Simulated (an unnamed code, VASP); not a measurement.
**AlP: VASP beside the unnamed code**

The input INCAR:

```
SYSTEM = AlP
  ALGO = Normal
  DIPOL = 0.5 0.5 0.500
  EDIFF = 1E-6
  ENCUT = 400
  GGA = PE
  GGA_COMPAT = .FALSE.
  IDIPOL = 3
  ISIF = 2
  ISMEAR = 0
  IVDW = 12
  LASPH = .TRUE.
  LCHARG = .FALSE.
  LDIPOL = .TRUE.
  LREAL = .FALSE.
  LWAVE = .FALSE.
  NBANDS = 11
  NELM = 120
  NELMDL = -8
  PREC = Accurate
  SIGMA = 0.02
```

Contents of KPOINTS:

```
k-points
0
G
  9 9 1
  0 0 0
```

POSCAR

```
AlP
1.0
    3.8080000000      0.0000000000      0.0000000000
   -1.9040000000      3.2978247376      0.0000000000
    0.0000000000      0.0000000000     28.0000000000
Al P
1 1
Direct
    0.3333333333      0.6666666667      0.5000000000
    0.6666666667      0.3333333333      0.5000000000
```

Input for the unnamed code:

```yaml
crystal:
  lattice:
    - [3.808, 0.0, 0.0]
    - [-1.904, 3.2978247376, 0.0]
    - [0.0, 0.0, 28.0]
  atoms:
    - { symbol: Al, position: [0.3333333333, 0.6666666667, 0.5] }
    - { symbol: P, position: [0.6666666667, 0.3333333333, 0.5] }
  periodic: [true, true, false]
basis:
  ecutwfc: 420
kpoints:
  mp_grid: { grid: [9, 9, 1] }
hamiltonian:
  xc: pbe
  dispersion: d3bj
scf:
  occupations: { method: gaussian, width: 0.02 }
output:
  forces: true
  stress: true
  eigenvalues: true
```

Alike in both runs: task single point; functional PBE; dispersion D3(BJ); k mesh 9 × 9 × 1; occupations gaussian, width 0.02 eV; no spin polarisation.

```csv
,VASP,unnamed code
version,VASP 6.6.1,unnamed code
potentials or method,"VASP PAW PBE potentials, release 64 (Al, P), cutoff 400 eV","scalar-relativistic, plane waves, PAW"
valence electrons in the cell,8,8
```

```csv
,VASP,unnamed code,unnamed code less VASP
gap on the k mesh at the Fermi level (eV),2.64,2.63,-0.007
least direct gap on the mesh (eV),2.78,2.78,+0.001
```

Time and hardware:

- unnamed code: 3.3 s of wall time on 1 thread of an Intel Xeon 6975P-C (Granite Rapids), started by `dft run input.yaml --threads 1 --pin off --max-ram 3072MiB --backend cpu --events-out ev --progress --plain --runs-dir out`.

Each time is that of a single run on a shared host, so it is rough. A run may also have computed things that aren't shown. The unnamed code was a development build.
